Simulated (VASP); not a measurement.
# AlGaN2 (P3m1) in VASP: single point with PBEsol

Aim: the single point of AlGaN2 with PBEsol.

Program: VASP 6.6.1. These are calculated values, not measurements. Logs are shortened: lines on timing, memory, paths and dates and some standing lists are left out, and cuts for length are marked.

**1. The cell of the first run**

The structure is trigonal, space group P3m1 (No. 156). Conventional cell: a = 3.147 Å, b = 3.147 Å, c = 10.184 Å, α = 90.00°, β = 90.00°, γ = 120.00°. Within 2.5 Å of Al (site symmetry 3m) lie 4 N at 1.90 to 1.91 Å. Within 2.5 Å of Al (site symmetry 3m) lie 4 N at 1.90 to 1.91 Å. Ga (site symmetry 3m) has 4 N at 1.93 to 1.96 Å within 2.6 Å. Within 2.6 Å of Ga (site symmetry 3m) lie 4 N at 1.93 to 1.96 Å. Within 2.5 Å of N (site symmetry 3m) lie 4 Al at 1.90 to 1.91 Å. N (site symmetry 3m) has 4 Ga at 1.93 to 1.96 Å within 2.6 Å. N (site symmetry 3m) has 1 Al at 1.90 Å and 3 Ga at 1.93 Å within 2.5 Å. N (site symmetry 3m) has 3 Al at 1.91 Å and 1 Ga at 1.96 Å within 2.5 Å.

**2. Single point, PBEsol**

The input, INCAR:

```
  PREC = Accurate
  ENCUT = 600
  EDIFF = 1E-6
  ISMEAR = 0
  SIGMA = 0.02
  LREAL = False
  LASPH = True
  NELM = 120
  ALGO = Normal
  ISIF = 2
  LWAVE = False
  LCHARG = False
  GGA = PS
  NBANDS = 36
  GGA_COMPAT = False
```

The input, KPOINTS:

```
Automatic mesh
0
Gamma
  6 6 2
```

The input, POSCAR:

```
AlGaN2
1.0
    3.1473313907      0.0000000000      0.0000000000
   -1.5736656954      2.7256689385      0.0000000000
    0.0000000000      0.0000000000     10.1841244385
Al Ga N
2 2 4
Direct
    0.3333333333      0.6666666667      0.0022851868
    0.6666666667      0.3333333333      0.2460252976
    0.3333333333      0.6666666667      0.4969300077
    0.6666666667      0.3333333333      0.7529150258
    0.3333333333      0.6666666667      0.1886591353
    0.3333333333      0.6666666667      0.6890925765
    0.6666666667      0.3333333333      0.4324347607
    0.6666666667      0.3333333333      0.9456580094
```

Potentials or basis: VASP PAW PBE potentials, release 64 (Al, Ga_d, N).

The run is started by

```
cat potpaw_PBE.64/Al/POTCAR potpaw_PBE.64/Ga_d/POTCAR potpaw_PBE.64/N/POTCAR > POTCAR
mpirun -np 1 vasp_std > vasp.out
```

OUTCAR:

```text
PREC = Accurate
   ENCUT = 600
   EDIFF = 1E-6
   ISMEAR = 0
   LREAL = False
   LASPH = True
   NELM = 120
   ISIF = 2
   GGA = PS

 ion  position               nearest neighbor table
   1  0.333  0.667  0.002-   5 1.90   8 1.91   8 1.91   8 1.91   2 3.08   2 3.08   2 3.08   4 3.12
                             4 3.12   4 3.12
   2  0.667  0.333  0.246-   7 1.90   5 1.91   5 1.91   5 1.91   1 3.08   1 3.08   1 3.08   3 3.14
                             3 3.14   3 3.14
   3  0.333  0.667  0.497-   7 1.93   7 1.93   7 1.93   6 1.96   2 3.14   2 3.14   2 3.14
   4  0.667  0.333  0.753-   6 1.93   6 1.93   6 1.93   8 1.96   1 3.12   1 3.12   1 3.12
   5  0.333  0.667  0.189-   1 1.90   2 1.91   2 1.91   2 1.91
   6  0.333  0.667  0.689-   4 1.93   4 1.93   4 1.93   3 1.96
   7  0.667  0.333  0.432-   2 1.90   3 1.93   3 1.93   3 1.93
   8  0.667  0.333  0.946-   1 1.91   1 1.91   1 1.91   4 1.96

  LATTYP: Found a hexagonal cell.
 ALAT       =     3.1473313907
 C/A-ratio  =     3.2357966716

  Lattice vectors:

 A1 = (   3.1473313907,   0.0000000000,   0.0000000000)
 A2 = (  -1.5736656954,   2.7256689385,   0.0000000000)
 A3 = (   0.0000000000,   0.0000000000,  10.1841244385)

Analysis of symmetry for initial positions (statically):
=====================================================================
 Subroutine PRICEL returns:
 Original cell was already a primitive cell.

 Routine SETGRP: Setting up the symmetry group for a
 hexagonal supercell.

 Subroutine GETGRP returns: Found  6 space group operations
 (whereof  6 operations were pure point group operations)
 out of a pool of 24 trial point group operations.

The static configuration has the point symmetry C_3v.

Analysis of symmetry for dynamics (positions and initial velocities):
=====================================================================
 Subroutine PRICEL returns:
 Original cell was already a primitive cell.

 Routine SETGRP: Setting up the symmetry group for a
 hexagonal supercell.

 Subroutine GETGRP returns: Found  6 space group operations
 (whereof  6 operations were pure point group operations)
 out of a pool of 24 trial point group operations.

The dynamic configuration has the point symmetry C_3v.

 Subroutine INISYM returns: Found  6 space group operations
 (whereof  6 operations are pure point group operations),
 and found     1 'primitive' translations

----------------------------------------------------------------------------------------

                                     Primitive cell

  volume of cell :      87.3654

  direct lattice vectors                    reciprocal lattice vectors
     3.147331391  0.000000000  0.000000000     0.317729491  0.183441207  0.000000000
    -1.573665695  2.725668939  0.000000000     0.000000000  0.366882414  0.000000000
     0.000000000  0.000000000 10.184124438     0.000000000  0.000000000  0.098192044

  length of vectors
     3.147331391  3.147331391 10.184124438     0.366882414  0.366882414  0.098192044

  position of ions in fractional coordinates (direct lattice)
     0.333333333  0.666666667  0.002285187
     0.666666667  0.333333333  0.246025298
     0.333333333  0.666666667  0.496930008
     0.666666667  0.333333333  0.752915026
     0.333333333  0.666666667  0.188659135
     0.333333333  0.666666667  0.689092577
     0.666666667  0.333333333  0.432434761
     0.666666667  0.333333333  0.945658009

  ion indices of the primitive-cell ions
   primitive index   ion index
                 1           1
                 2           2
                 3           3
                 4           4
                 5           5
                 6           6
                 7           7
                 8           8

----------------------------------------------------------------------------------------

 KPOINTS: Automatic mesh

Automatic generation of k-mesh.
 Grid dimensions read from file:
 generate k-points for:    6    6    2

 Generating k-lattice:

  Cartesian coordinates                     Fractional coordinates (reciprocal lattice)
     0.052954915  0.030573535  0.000000000     0.166666667  0.000000000  0.000000000
     0.000000000  0.061147069  0.000000000     0.000000000  0.166666667  0.000000000
     0.000000000  0.000000000  0.049096022     0.000000000  0.000000000  0.500000000

  Length of vectors
     0.061147069  0.061147069  0.049096022

  Shift w.r.t. Gamma in fractional coordinates (k-lattice)
     0.000000000  0.000000000  0.000000000

 Subroutine IBZKPT returns following result:
 ===========================================

 Found     14 irreducible k-points:

 Following reciprocal coordinates:
            Coordinates               Weight
  0.000000  0.000000  0.000000      1.000000
  0.166667  0.000000  0.000000      6.000000
  0.333333  0.000000  0.000000      6.000000
  0.500000  0.000000  0.000000      3.000000
  0.166667  0.166667  0.000000      6.000000
  0.333333  0.166667  0.000000     12.000000
  0.333333  0.333333  0.000000      2.000000
  0.000000  0.000000  0.500000      1.000000
  0.166667  0.000000  0.500000      6.000000
  0.333333  0.000000  0.500000      6.000000
  0.500000  0.000000  0.500000      3.000000
  0.166667  0.166667  0.500000      6.000000
  0.333333  0.166667  0.500000     12.000000
  0.333333  0.333333  0.500000      2.000000
   k-points           NKPTS =     14   k-points in BZ     NKDIM =     14   number of bands    NBANDS=     36
   number of dos      NEDOS =    301   number of ions     NIONS =      8
   total plane-waves  NPLWV =  65856
   dimension x,y,z NGX =    28 NGY =   28 NGZ =   84
   dimension x,y,z NGXF=    56 NGYF=   56 NGZF=  168
   ions per type =               2   2   4
   NGX,Y,Z   is equivalent  to a cutoff of  14.79, 14.79, 13.71 a.u.
   NGXF,Y,Z  is equivalent  to a cutoff of  29.58, 29.58, 27.42 a.u.
 SYSTEM =  unknown system
   PREC   = accura    normal or accurate (medium, high low for compatibility)
   ISTART =      0    job   : 0-new  1-cont  2-samecut
   ICHARG =      2    charge: 1-file 2-atom 10-const
   ISPIN  =      1    spin polarized calculation?
   LNONCOLLINEAR =      F non collinear calculations
   LSORBIT =      F    spin-orbit coupling
   LASPH  =      T    aspherical Exc in radial PAW
   ENCUT  =  600.0 eV  44.10 Ry    6.64 a.u.   6.29  6.29 20.34*2*pi/ulx,y,z
   NELM   =    120;   NELMIN=  2; NELMDL= -5     # of ELM steps
   EDIFF  = 0.1E-05   stopping-criterion for ELM
   LREAL  =      F    real-space projection
   EDIFFG = 0.1E-04   stopping-criterion for IOM
   NSW    =      0    number of steps for IOM
   IBRION =     -1    ionic relax: 0-MD 1-quasi-New 2-CG
   NFREE  =      0    steps in history (QN), initial steepest desc. (CG)
   ISIF   =      2    stress and relaxation
   ISYM   =      2    0-nonsym 1-usesym 2-fastsym
   POTIM  = 0.5000    time-step for ionic-motion
   TEBEG  =    0.0;   TEEND  =   0.0 temperature during run
   PSTRESS=    0.0 pullay stress
   NELECT =      52.0000    total number of electrons
   NUPDOWN=      -1.0000    fix difference up-down
   EMIN   =  10.00;   EMAX   =-10.00  energy-range for DOS
   EFERMI =   0.00;   METHOD = LEGACY
   ISMEAR =     0;   SIGMA  =   0.02  broadening in eV -4-tet -1-fermi 0-gaus
   EFERMI_NEDOS =   21; number of points for ismear=-14 and -15
   IALGO  =     38    algorithm
   IMIX   =      4    mixing-type and parameters
     AMIX     =   0.40;   BMIX     =  1.00
     AMIX_MAG =   1.60;   BMIX_MAG =  1.00
  volume/ion in A,a.u.               =      10.92        73.70
  Fermi-wavevector in a.u.,A,eV,Ry     =   1.377092  2.602326 25.801837  1.896381
  Thomas-Fermi vector in A             =   2.502277
   LORBIT       =      0    0 simple, 1 ext, 2 COOP (PROOUT), +10 PAW based schemes
   GGA     = PS    functional components
   LHFCALC =     F    Hartree Fock is set to
   AEXX    =    0.0000 exact exchange contribution
   IVDW    =     0    specifies the selected vdW correction
   LEPSILON=     F    determine dielectric tensor
   LRPA    =     F    only Hartree local field effects (RPA)
 non-spin polarized calculation
 Gauss-broadening in eV      SIGMA  =   0.02
  energy-cutoff  :      600.00
  volume of cell :       87.37
 maximum number of plane-waves:      2932
 NGX is ok and might be reduce to    28

 number of electron      51.9999998 magnetization

 Free energy of the ion-electron system (eV)
  ---------------------------------------------------
  ext. energy  EPLUGINS =         0.00000000
  ---------------------------------------------------
  free energy    TOTEN  =       -57.53045379 eV

  energy without entropy =      -57.53045379  energy(sigma->0) =      -57.53045379

 E-fermi :   5.9085     XC(G=0): -11.5308

 val. band max:        5.7778688407   @ k =   0.0000   0.0000   0.0000
 cond. band min:       8.4988610132   @ k =   0.0000   0.0000   0.0000
 fundamental gap:      2.7209921725
 Fermi energy:         5.9085040321

 k-point     1 :       0.0000    0.0000    0.0000
  band No.  band energies     occupation
      1     -10.0432      2.00000
      2      -9.4092      2.00000
      3      -9.2395      2.00000
      4      -8.3408      2.00000
      5      -7.4939      2.00000
      6      -7.4939      2.00000
[... 28 lines left out ...]
     35      16.0657      0.00000
     36      16.4533      0.00000

 k-point     2 :       0.1667    0.0000    0.0000
  band No.  band energies     occupation
      1      -9.7630      2.00000
      2      -9.2327      2.00000
      3      -9.0121      2.00000
      4      -8.1622      2.00000
      5      -7.4451      2.00000
      6      -7.4349      2.00000
[... 28 lines left out ...]
     35      16.1224      0.00000
     36      16.3887      0.00000
[... 427 lines left out ...]
     35      15.2766      0.00000
     36      15.5426      0.00000

 k-point    14 :       0.3333    0.3333    0.5000
  band No.  band energies     occupation
      1      -9.0635      2.00000
      2      -8.7715      2.00000
      3      -8.0850      2.00000
      4      -7.4165      2.00000
      5      -7.3265      2.00000
      6      -7.2549      2.00000
[... 28 lines left out ...]
     35      15.1424      0.00000
     36      15.1920      0.00000

------------------------ aborting loop because EDIFF is reached ----------------------------------------

  FORCE on cell =-STRESS in cart. coord.  units (eV):
  Direction    XX          YY          ZZ          XY          YZ          ZX
  --------------------------------------------------------------------------------------
  -------------------------------------------------------------------------------------
  Total       -0.1397428     -0.1397428     -0.1400089      0.0000000     -0.0000000     -0.0000000
  in kB       -2.5627180     -2.5627180     -2.5675980      0.0000000     -0.0000000     -0.0000000
  external PRESSURE =      -2.5643447 kB  Pullay stress =       0.0000000 kB

 VOLUME and BASIS-vectors are now :
 -----------------------------------------------------------------------------
  energy-cutoff  :      600.00
  volume of cell :       87.37
      direct lattice vectors                 reciprocal lattice vectors
     3.147331391  0.000000000  0.000000000     0.317729491  0.183441207  0.000000000
    -1.573665695  2.725668939  0.000000000     0.000000000  0.366882414  0.000000000
     0.000000000  0.000000000 10.184124438     0.000000000  0.000000000  0.098192044

 POSITION                                       TOTAL-FORCE (eV/Angst)
 -----------------------------------------------------------------------------------
     -0.00000      1.81711      0.02327        -0.000000      0.000000      0.000028
      1.57367      0.90856      2.50555        -0.000000      0.000000      0.001215
     -0.00000      1.81711      5.06080        -0.000000      0.000000     -0.005534
      1.57367      0.90856      7.66778        -0.000000     -0.000000     -0.010119
     -0.00000      1.81711      1.92133         0.000000     -0.000000     -0.000271
     -0.00000      1.81711      7.01780         0.000000      0.000000      0.007211
      1.57367      0.90856      4.40397         0.000000      0.000000      0.016609
      1.57367      0.90856      9.63070         0.000000      0.000000     -0.009140
 -----------------------------------------------------------------------------------
    total drift:                               -0.000000     -0.000000     -0.000160

  FREE ENERGIE OF THE ION-ELECTRON SYSTEM (eV)
  ---------------------------------------------------
  free  energy   TOTEN  =       -57.5304537853 eV

  energy  without entropy=      -57.5304537853  energy(sigma->0) =      -57.53045379
```

Run time: 55 s. Hardware: 1 thread of Intel Xeon (Emerald Rapids), shared host; peak memory 0.26 GiB.

What came out:

| Quantity | Value |
| --- | --- |
| Free energy | -57.5305 eV |
| Pressure | -0.3 GPa |
| Largest force | 0.017 eV/Å |
| Band gap on the k mesh | 2.72 eV |

Forces on the atoms (eV/Å):
```
Al   0.000  0.000  0.000
Al   0.000  0.000  0.001
Ga   0.000  0.000 -0.006
Ga   0.000  0.000 -0.010
N    0.000  0.000  0.000
N    0.000  0.000  0.007
N    0.000  0.000  0.017
N    0.000  0.000 -0.009
```

Levels at points of the mesh, in eV from the valence-band top:
| k point | band 24 | band 25 | band 26 | band 27 | band 28 | band 29 |
| --- | --- | --- | --- | --- | --- | --- |
| (0.00, 0.00, 0.00) | -0.17 | 0.00 | 0.00 | 2.72 | 4.63 | 5.20 |
| (0.50, 0.00, 0.00) | -1.83 | -1.77 | -0.99 | 4.48 | 4.52 | 5.23 |
| (0.00, 0.00, 0.50) | -0.45 | -0.02 | -0.02 | 3.50 | 4.08 | 5.09 |
| (0.50, 0.00, 0.50) | -1.52 | -1.35 | -1.19 | 4.08 | 4.75 | 5.18 |

Caveat: the PAW data sets were made with another functional, which shifts forces and pressure a little.
